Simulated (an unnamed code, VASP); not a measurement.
## One calculation of Cd2SeO, two programs

File POSCAR:

```
Cd2SeO
1.0
    3.7675855484      0.0000000000      0.0000000000
    0.0000000000      3.7675855484      0.0000000000
    0.0000000000      0.0000000000      5.1616932956
O Cd Se
1 2 1
Direct
    0.0000000000      0.0000000000      0.0000000000
    0.0000000000      0.0000000000      0.5000000000
    0.5000000000      0.5000000000      0.0000000000
    0.5000000000      0.5000000000      0.5000000000
```

Contents of INCAR.step1:

```
PREC = Accurate ; ENCUT = 520
ISMEAR = -1 ; SIGMA = 0.02
LREAL = False ; LASPH = True
NELM = 100 ; NBANDS = 26
GGA = PE ; ALGO = Normal
EDIFF = 1E-4 ; LWAVE = True
LCHARG = False
```

The input INCAR.step2:

```
PREC = Accurate ; ENCUT = 520
EDIFF = 1E-7 ; ISMEAR = -1
SIGMA = 0.02 ; LREAL = False
LASPH = True ; NELM = 100
ALGO = Normal ; ISIF = 2
LWAVE = False ; LCHARG = True
METAGGA = R2SCAN ; LMIXTAU = True
LELF = True ; LVHAR = True
NBANDS = 26 ; ISTART = 1
```

File KPOINTS:

```
regular mesh
0
Gamma
  6 6 4
```

Input for the unnamed code:

```yaml
crystal:
  lattice:
    - [3.7675855484, 0.0, 0.0]
    - [0.0, 3.7675855484, 0.0]
    - [0.0, 0.0, 5.1616932956]
  atoms:
    - { symbol: O, position: [0.0, 0.0, 0.0] }
    - { symbol: Cd, position: [0.0, 0.0, 0.5] }
    - { symbol: Se, position: [0.5, 0.5, 0.5] }
    - { symbol: Cd, position: [0.5, 0.5, 0.0] }
kpoints:
  mp_grid: { grid: [6, 6, 4] }
hamiltonian:
  xc: r2scan
scf:
  occupations: { method: fermi_dirac, width: 0.02 }
  n_extra_bands: 5
output:
  forces: true
  stress: true
  eigenvalues: true
```

Alike in both runs: task single point; functional r2SCAN; k mesh 6 × 6 × 4; occupations fermi-dirac, width 0.02 eV; no spin polarisation.

```csv
,VASP,unnamed code
version,VASP 6.6.1,unnamed code
potentials or method,"VASP PAW PBE potentials, release 64 (O, Cd, Se)","plane waves, PAW"
plane-wave cutoff (eV),520,500
valence electrons in the cell,36,62
```

VASP gave:

- pressure (GPa): 0.7

**Question.** What did the unnamed code give for the same quantities?

**Answer.** Pressure (GPa): 0.0.

VASP's potentials were made for PBE, not for r2SCAN. The functional is the same, so the differences come from potentials, cutoffs and numerics. VASP's potentials hold 36 valence electrons a cell and the unnamed code's 62, so a difference there can come from the potentials and not from the codes.

How long it took:

|  | unnamed code | VASP |
| --- | --- | --- |
| wall time | 6 s | not given |
| run on | 2 threads | 1 core |
| processor | Arm Neoverse V1 | Intel Xeon 6975P-C (Granite Rapids) |
| launch command | `dft run input.yaml --threads 2 --pin off --max-ram 2764MiB --backend cpu --events-out ev --progress --plain --runs-dir out` | `mpirun -np 1 vasp_std > vasp.out` |

Each run was timed once on a shared host, so it is rough. A time includes anything else that the run computed. The unnamed code was a development build.
